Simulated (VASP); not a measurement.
# C in VASP: single point with PBE

Aim: the single point of C with PBE.

Everything below comes from runs of VASP 6.6.1. Logs are shortened: lines on timing, memory, paths and dates and some standing lists are left out, and cuts for length are marked.

## 1. The cell of the first run

The cell holds a slab with vacuum, 1 atom: a = 4.114 Å, b = 4.114 Å, c = 29.477 Å, α = 90.00°, β = 90.00°, γ = 90.00°.

## 2. Single point, PBE, collinear spin

Contents of INCAR:

```
PREC = Accurate
ENCUT = 520
EDIFF = 1E-6
ISMEAR = 0
SIGMA = 0.1
LREAL = F
LASPH = T
NELM = 200
ALGO = Normal
ISIF = 2
LWAVE = F
LCHARG = F
ISPIN = 2
MAGMOM = 2
LORBIT = 11
LDIPOL = T
IDIPOL = 3
DIPOL = 0.5 0.5 0.653
GGA = PE
NBANDS = 12
GGA_COMPAT = F
NELMDL = -8
```

Contents of KPOINTS:

```
Automatic mesh
0
Gamma
  6 6 1
```

Contents of POSCAR:

```
C
1.0
    4.1143000000      0.0000000000      0.0000000000
    0.0000000000      4.1143000000      0.0000000000
    0.0000000000      0.0000000000     29.4768158742
C
1
Direct
    0.0000000000      0.0000000000      0.6529734517
```

Potentials or basis: VASP PAW PBE potentials, release 64 (C).

The run is started by

```sh
cat potpaw_PBE.64/C/POTCAR > POTCAR
mpirun -np 1 vasp_std > vasp.out
```

OUTCAR:

```text
PREC = Accurate
   ENCUT = 520
   EDIFF = 1E-6
   ISMEAR = 0
   LREAL = F
   LASPH = T
   NELM = 200
   ISIF = 2
   ISPIN = 2
   LORBIT = 11
   GGA = PE
   NELMDL = -8

 ion  position               nearest neighbor table
   1  0.000  0.000  0.653-

  LATTYP: Found a simple tetragonal cell.
 ALAT       =     4.1143000000
 C/A-ratio  =     7.1644789816

  Lattice vectors:

 A1 = (   4.1143000000,   0.0000000000,   0.0000000000)
 A2 = (   0.0000000000,   4.1143000000,   0.0000000000)
 A3 = (   0.0000000000,   0.0000000000,  29.4768158742)

Analysis of symmetry for initial positions (statically):
=====================================================================
 Subroutine PRICEL returns:
 Original cell was already a primitive cell.

 Routine SETGRP: Setting up the symmetry group for a
 simple tetragonal supercell.

 Subroutine GETGRP returns: Found 16 space group operations
 (whereof  8 operations were pure point group operations)
 out of a pool of 16 trial point group operations.

The static configuration has the point symmetry C_4v.
 The point group associated with its full space group is D_4h.

Analysis of symmetry for dynamics (positions and initial velocities):
=====================================================================
 Subroutine PRICEL returns:
 Original cell was already a primitive cell.

 Routine SETGRP: Setting up the symmetry group for a
 simple tetragonal supercell.

 Subroutine GETGRP returns: Found 16 space group operations
 (whereof  8 operations were pure point group operations)
 out of a pool of 16 trial point group operations.

The dynamic configuration has the point symmetry C_4v.
 The point group associated with its full space group is D_4h.

Analysis of structural, dynamic, and magnetic symmetry:
=====================================================================
 Subroutine PRICEL returns:
 Original cell was already a primitive cell.

 Routine SETGRP: Setting up the symmetry group for a
 simple tetragonal supercell.

 Subroutine GETGRP returns: Found 16 space group operations
 (whereof  8 operations were pure point group operations)
 out of a pool of 16 trial point group operations.

The overall configuration has the point symmetry C_4v.
 The point group associated with its full space group is D_4h.

 Subroutine INISYM returns: Found 16 space group operations
 (whereof  8 operations are pure point group operations),
 and found     1 'primitive' translations

----------------------------------------------------------------------------------------

                                     Primitive cell

  volume of cell :     498.9678

  direct lattice vectors                    reciprocal lattice vectors
     4.114300000  0.000000000  0.000000000     0.243054712  0.000000000  0.000000000
     0.000000000  4.114300000  0.000000000     0.000000000  0.243054712  0.000000000
     0.000000000  0.000000000 29.476815874     0.000000000  0.000000000  0.033924967

  length of vectors
     4.114300000  4.114300000 29.476815874     0.243054712  0.243054712  0.033924967

  position of ions in fractional coordinates (direct lattice)
     0.000000000  0.000000000  0.652973452

  ion indices of the primitive-cell ions
   primitive index   ion index
                 1           1

----------------------------------------------------------------------------------------

 KPOINTS: Automatic mesh

Automatic generation of k-mesh.
 Grid dimensions read from file:
 generate k-points for:    6    6    1

 Generating k-lattice:

  Cartesian coordinates                     Fractional coordinates (reciprocal lattice)
     0.040509119  0.000000000  0.000000000     0.166666667  0.000000000  0.000000000
     0.000000000  0.040509119  0.000000000     0.000000000  0.166666667  0.000000000
     0.000000000  0.000000000  0.033924967     0.000000000  0.000000000  1.000000000

  Length of vectors
     0.040509119  0.040509119  0.033924967

  Shift w.r.t. Gamma in fractional coordinates (k-lattice)
     0.000000000  0.000000000  0.000000000

 Subroutine IBZKPT returns following result:
 ===========================================

 Found     10 irreducible k-points:

 Following reciprocal coordinates:
            Coordinates               Weight
  0.000000  0.000000  0.000000      1.000000
  0.166667  0.000000  0.000000      4.000000
  0.333333  0.000000  0.000000      4.000000
  0.500000  0.000000  0.000000      2.000000
  0.166667  0.166667  0.000000      4.000000
  0.333333  0.166667  0.000000      8.000000
  0.500000  0.166667  0.000000      4.000000
  0.333333  0.333333  0.000000      4.000000
  0.500000  0.333333  0.000000      4.000000
  0.500000  0.500000  0.000000      1.000000
   k-points           NKPTS =     10   k-points in BZ     NKDIM =     10   number of bands    NBANDS=     12
   number of dos      NEDOS =    301   number of ions     NIONS =      1
   total plane-waves  NPLWV = 229376
   dimension x,y,z NGX =    32 NGY =   32 NGZ =  224
   dimension x,y,z NGXF=    64 NGYF=   64 NGZF=  448
   ions per type =               1
   NGX,Y,Z   is equivalent  to a cutoff of  12.93, 12.93, 12.63 a.u.
   NGXF,Y,Z  is equivalent  to a cutoff of  25.86, 25.86, 25.27 a.u.
 SYSTEM =  unknown system
   PREC   = accura    normal or accurate (medium, high low for compatibility)
   ISTART =      0    job   : 0-new  1-cont  2-samecut
   ICHARG =      2    charge: 1-file 2-atom 10-const
   ISPIN  =      2    spin polarized calculation?
   LNONCOLLINEAR =      F non collinear calculations
   LSORBIT =      F    spin-orbit coupling
   LASPH  =      T    aspherical Exc in radial PAW
   ENCUT  =  520.0 eV  38.22 Ry    6.18 a.u.   7.65  7.65 54.81*2*pi/ulx,y,z
   NELM   =    200;   NELMIN=  2; NELMDL= -8     # of ELM steps
   EDIFF  = 0.1E-05   stopping-criterion for ELM
   LREAL  =      F    real-space projection
   EDIFFG = 0.1E-04   stopping-criterion for IOM
   NSW    =      0    number of steps for IOM
   IBRION =     -1    ionic relax: 0-MD 1-quasi-New 2-CG
   NFREE  =      0    steps in history (QN), initial steepest desc. (CG)
   ISIF   =      2    stress and relaxation
   ISYM   =      2    0-nonsym 1-usesym 2-fastsym
   POTIM  = 0.5000    time-step for ionic-motion
   TEBEG  =    0.0;   TEEND  =   0.0 temperature during run
   PSTRESS=    0.0 pullay stress
   NELECT =       4.0000    total number of electrons
   NUPDOWN=      -1.0000    fix difference up-down
   EMIN   =  10.00;   EMAX   =-10.00  energy-range for DOS
   EFERMI =   0.00;   METHOD = LEGACY
   ISMEAR =     0;   SIGMA  =   0.10  broadening in eV -4-tet -1-fermi 0-gaus
   EFERMI_NEDOS =   21; number of points for ismear=-14 and -15
   IALGO  =     38    algorithm
   IMIX   =      4    mixing-type and parameters
     AMIX     =   0.40;   BMIX     =  1.00
     AMIX_MAG =   1.60;   BMIX_MAG =  1.00
  volume/ion in A,a.u.               =     498.97      3367.20
  Fermi-wavevector in a.u.,A,eV,Ry     =   0.327645  0.619160  1.460605  0.107351
  Thomas-Fermi vector in A             =   1.220551
   LORBIT       =     11    0 simple, 1 ext, 2 COOP (PROOUT), +10 PAW based schemes
   GGA     = PE    functional components
   LHFCALC =     F    Hartree Fock is set to
   AEXX    =    0.0000 exact exchange contribution
   IVDW    =     0    specifies the selected vdW correction
   LEPSILON=     F    determine dielectric tensor
   LRPA    =     F    only Hartree local field effects (RPA)
 spin polarized calculation
 Gauss-broadening in eV      SIGMA  =   0.10
  energy-cutoff  :      520.00
  volume of cell :      498.97
 maximum number of plane-waves:     13468
 NGX is ok and might be reduce to    32
   NGX = 15   NGY = 15   NGZ =109

 dipolmoment           0.000000      0.000000      0.000001 electrons x Angstroem

 number of electron       4.0000001 magnetization       2.0000000

 dipolmoment           0.000000      0.000000     -0.000002 electrons x Angstroem

 Free energy of the ion-electron system (eV)
  ---------------------------------------------------
  ext. energy  EPLUGINS =         0.00000000
  ---------------------------------------------------
  free energy    TOTEN  =        -1.48315666 eV

  energy without entropy =       -1.47066419  energy(sigma->0) =       -1.47691042

 E-fermi :  -6.0574     XC(G=0):  -0.7205

 val. band max:       -6.1017121668   @ k =   0.5000   0.5000   0.0000
 cond. band min:      -5.9900134026   @ k =   0.1667   0.1667   0.0000
 fundamental gap:      0.1116987641
 Fermi energy:        -6.0573846298

 spin component 1

 k-point     1 :       0.0000    0.0000    0.0000
  band No.  band energies     occupation
      1     -14.7942      1.00000
      2      -6.3253      0.99992
      3      -5.8010      0.00014
      4      -5.8010      0.00014
      5      -0.7455      0.00000
      6      -0.0730      0.00000
      7       0.2435      0.00000
      8       0.5892      0.00000
      9       0.6842      0.00000
     10       1.4231      0.00000
     11       1.4778      0.00000
     12       2.5533      0.00000

 k-point     2 :       0.1667    0.0000    0.0000
  band No.  band energies     occupation
      1     -14.7689      1.00000
      2      -6.2947      0.99960
      3      -5.9898      0.16963
      4      -5.7850      0.00006
      5      -0.4549      0.00000
      6       0.1468      0.00000
      7       0.4919      0.00000
      8       0.8277      0.00000
      9       0.9424      0.00000
     10       1.6535      0.00000
     11       1.7404      0.00000
     12       2.8086      0.00000
[... 91 lines left out ...]
 k-point     9 :       0.5000    0.3333    0.0000
  band No.  band energies     occupation
      1     -14.6204      1.00000
      2      -6.3813      1.00000
      3      -6.1995      0.97774
      4      -6.1267      0.83654
      5       1.9954      0.00000
      6       2.6061      0.00000
      7       2.6658      0.00000
      8       2.8984      0.00000
      9       3.4228      0.00000
     10       3.4617      0.00000
     11       3.6997      0.00000
     12       3.7426      0.00000

 k-point    10 :       0.5000    0.5000    0.0000
  band No.  band energies     occupation
      1     -14.5964      1.00000
      2      -6.3417      0.99997
      3      -6.3417      0.99997
      4      -6.1017      0.73463
      5       2.2089      0.00000
      6       3.6120      0.00000
      7       3.6120      0.00000
      8       3.7334      0.00000
      9       3.7334      0.00000
     10       3.8483      0.00000
     11       4.2054      0.00000
     12       4.2525      0.00000
 Fermi energy:        -6.0573846298

 spin component 2

 k-point     1 :       0.0000    0.0000    0.0000
  band No.  band energies     occupation
      1     -12.1406      1.00000
      2      -3.5104      0.00000
      3      -3.5104      0.00000
      4      -3.4618      0.00000
      5      -0.0484      0.00000
      6       0.2420      0.00000
      7       0.3290      0.00000
      8       0.8058      0.00000
      9       0.8150      0.00000
     10       1.6750      0.00000
     11       1.6812      0.00000
     12       2.7998      0.00000

 k-point     2 :       0.1667    0.0000    0.0000
  band No.  band energies     occupation
      1     -12.1046      1.00000
      2      -3.7920      0.00000
      3      -3.4880      0.00000
      4      -3.3993      0.00000
      5       0.2507      0.00000
      6       0.4965      0.00000
      7       0.5670      0.00000
      8       1.0431      0.00000
      9       1.0743      0.00000
     10       1.8916      0.00000
     11       1.9534      0.00000
     12       3.0681      0.00000
[... 91 lines left out ...]
 k-point     9 :       0.5000    0.3333    0.0000
  band No.  band energies     occupation
      1     -11.8933      1.00000
      2      -4.3099      0.00000
      3      -4.0553      0.00000
      4      -3.0609      0.00000
      5       2.6272      0.00000
      6       3.2481      0.00000
      7       3.2988      0.00000
      8       3.4217      0.00000
      9       3.4559      0.00000
     10       3.4906      0.00000
     11       3.7619      0.00000
     12       3.8538      0.00000

 k-point    10 :       0.5000    0.5000    0.0000
  band No.  band energies     occupation
      1     -11.8593      1.00000
      2      -4.2439      0.00000
      3      -4.2439      0.00000
      4      -3.0128      0.00000
      5       2.6824      0.00000
      6       4.3039      0.00000
      7       4.3039      0.00000
      8       4.4834      0.00000
      9       4.4834      0.00000
     10       4.5413      0.00000
     11       4.6284      0.00000
     12       4.6502      0.00000

------------------------ aborting loop because EDIFF is reached ----------------------------------------

 vacuum level on the upper side and lower side of the slab       (xc-potential included)        -0.098        -0.101

  FORCE on cell =-STRESS in cart. coord.  units (eV):
  Direction    XX          YY          ZZ          XY          YZ          ZX
  --------------------------------------------------------------------------------------
  -------------------------------------------------------------------------------------
  Total       -0.5525648     -0.5525648     -0.0087795      0.0000000      0.0000000      0.0000000
  in kB       -1.7742766     -1.7742766     -0.0281908      0.0000000      0.0000000      0.0000000
  external PRESSURE =      -1.1922480 kB  Pullay stress =       0.0000000 kB

 VOLUME and BASIS-vectors are now :
 -----------------------------------------------------------------------------
  energy-cutoff  :      520.00
  volume of cell :      498.97
      direct lattice vectors                 reciprocal lattice vectors
     4.114300000  0.000000000  0.000000000     0.243054712  0.000000000  0.000000000
     0.000000000  4.114300000  0.000000000     0.000000000  0.243054712  0.000000000
     0.000000000  0.000000000 29.476815874     0.000000000  0.000000000  0.033924967

 POSITION                                       TOTAL-FORCE (eV/Angst)
 -----------------------------------------------------------------------------------
      0.00000      0.00000     19.24758         0.000000      0.000000      0.000000
 -----------------------------------------------------------------------------------
    total drift:                               -0.000000     -0.000000     -0.000001

  FREE ENERGIE OF THE ION-ELECTRON SYSTEM (eV)
  ---------------------------------------------------
  free  energy   TOTEN  =        -1.4831566631 eV

  energy  without entropy=       -1.4706641863  energy(sigma->0) =       -1.47691042

 vacuum level on the upper side and lower side of the slab         0.124         0.123

 total charge

# of ion       s       p       d       tot
------------------------------------------
    1        1.050   0.937   0.000   1.987

 magnetization (x)

# of ion       s       p       d       tot
------------------------------------------
    1        0.035   0.937   0.000   0.972
```

It took 3.3 min on 1 thread of Intel Xeon (Emerald Rapids), shared host; peak memory 0.68 GiB.

What came out:

| Item | Value |
| --- | --- |
| Free energy | -1.4832 eV |
| Band gap on the k mesh | zero (filled and empty bands overlap) |
| Net moment | 2.00 μB per cell |
| Site moments | C +0.97 μB |
| Valence electrons inside the program's atomic spheres | C 1.99 |

The gap in the log of VASP goes by the Fermi energy; the results here count the filled bands.